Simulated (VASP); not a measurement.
A run of VASP 6.6.1 is set up as follows.

The input INCAR:

```
ALGO     = Normal         # electronic algorithm
EDIFF    = 1E-6           # SCF threshold, eV
ENCUT    = 600            # plane-wave cutoff, eV
GGA      = PE             # functional
GGA_COMPAT= F            
ISIF     = 2              # what is computed and relaxed
ISMEAR   = 0              # smearing method
LASPH    = T              # aspherical terms in the spheres
LCHARG   = T              # write CHGCAR
LELF     = T              # ELF
LREAL    = F              # projectors in reciprocal space
LVHAR    = T            
LWAVE    = F              # write WAVECAR
NBANDS   = 18             # bands
NELM     = 120            # most SCF steps
PREC     = Accurate       # precision mode
SIGMA    = 0.02           # smearing width, eV
```

Contents of KPOINTS:

```
k-points
0
Gamma
  8 8 8
```

Contents of POSCAR:

```
HfO2
1.0
    0.0000000000      2.5490413283      2.5490413283
    2.5490413283      0.0000000000      2.5490413283
    2.5490413283      2.5490413283      0.0000000000
Hf O
1 2
Direct
    0.0000000000      0.0000000000      0.0000000000
    0.2500000000      0.2500000000      0.2500000000
    0.7500000000      0.7500000000      0.7500000000
```

Potentials or basis: VASP PAW PBE potentials, release 64 (Hf_pv, O).

The run is started by

```console
$ cat potpaw_PBE.64/Hf_pv/POTCAR potpaw_PBE.64/O/POTCAR > POTCAR
$ mpirun -np 1 vasp_std > vasp.out
```

(1) Estimate the pressure.

(2) Estimate the band gap on the k mesh.

Answers

(1) -3.9 GPa.

(2) 3.76 eV.

Caveat: the cell stands under tension; spin-orbit coupling is left out, which moves the levels of the heavy elements.

Timing: the PBE single point behind this (3 atoms in its input) took 25 s on one MPI rank of Intel Xeon (Emerald Rapids). The host was shared with other jobs.
